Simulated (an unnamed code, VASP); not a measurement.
One calculation of CuF, two programs

Contents of INCAR:

```
PREC = Accurate ; ENCUT = 820
EDIFF = 1E-6 ; ISMEAR = -1
SIGMA = 0.02 ; LREAL = F
LASPH = T ; NELM = 120
ALGO = Normal ; ISIF = 2
LWAVE = F ; LCHARG = F
GGA = PE ; NBANDS = 34
GGA_COMPAT = F
```

Contents of KPOINTS:

```
Automatic mesh
0
Gamma
  9 9 4
```

The input POSCAR:

```
CuF
1.0
    2.7897758173      0.0000000000      0.0000000000
   -1.3948879087      2.4160167287      0.0000000000
    0.0000000000      0.0000000000      6.7211226191
Cu F
2 2
Direct
    0.3333333333      0.6666666667      0.0459865616
    0.6666666667      0.3333333333      0.5459865616
    0.3333333333      0.6666666667      0.3290134384
    0.6666666667      0.3333333333      0.8290134384
```

Input for the unnamed code:

```yaml
crystal:
  lattice:
    - [2.7897758173, 0.0, 0.0]
    - [-1.3948879087, 2.4160167287, 0.0]
    - [0.0, 0.0, 6.7211226191]
  atoms:
    - { symbol: Cu, position: [0.3333333333, 0.6666666667, 0.0459865616] }
    - { symbol: Cu, position: [0.6666666667, 0.3333333333, 0.5459865616] }
    - { symbol: F, position: [0.3333333333, 0.6666666667, 0.3290134384] }
    - { symbol: F, position: [0.6666666667, 0.3333333333, 0.8290134384] }
kpoints:
  mp_grid: { grid: [9, 9, 4] }
hamiltonian:
  xc: pbe
scf:
  occupations: { method: fermi_dirac, width: 0.02 }
  n_extra_bands: 5
output:
  forces: true
  stress: true
  eigenvalues: true
  write_density: true
  write_potential: true
  elf: true
  volumetric_format: npy
```

Alike in both runs: task single point; functional PBE; k mesh 9 × 9 × 4; occupations fermi-dirac, width 0.02 eV; no spin polarisation.

|  | VASP | unnamed code |
| --- | --- | --- |
| version | VASP 6.6.1 | unnamed code |
| potentials or method | VASP PAW PBE potentials, release 64 (Cu_sv_GW, F) | plane waves, PAW |
| plane-wave cutoff (eV) | 820 | 420 |
| valence electrons in the cell | 52 | 52 |

The unnamed code gave:

| Property | Result |
| --- | --- |
| pressure (GPa) | 5.7 |
| traceless stress, the component that is largest in VASP (GPa) | 2.53 |
| rms of the force components (eV/Å) | 0.017 |

Task: Which values does VASP return?

Result: Pressure (GPa): 5.2; traceless stress, the component that is largest in VASP (GPa): 2.69; rms of the force components (eV/Å): 0.008.

Atom by atom the forces differ by 0.009 eV/Å (rms over components).

Time and hardware:

- unnamed code: 2.3 s of wall time on 4 threads (processor not recorded), started by `dft run input.yaml --threads 4 --pin off --max-ram 3686MiB --backend cpu --events-out ev --progress --plain --runs-dir out`.

Each time is that of a single run on a host shared with other jobs, which can slow it. A run may also have computed things that aren't shown. The unnamed code was a development build. These times show the scale of the cost.
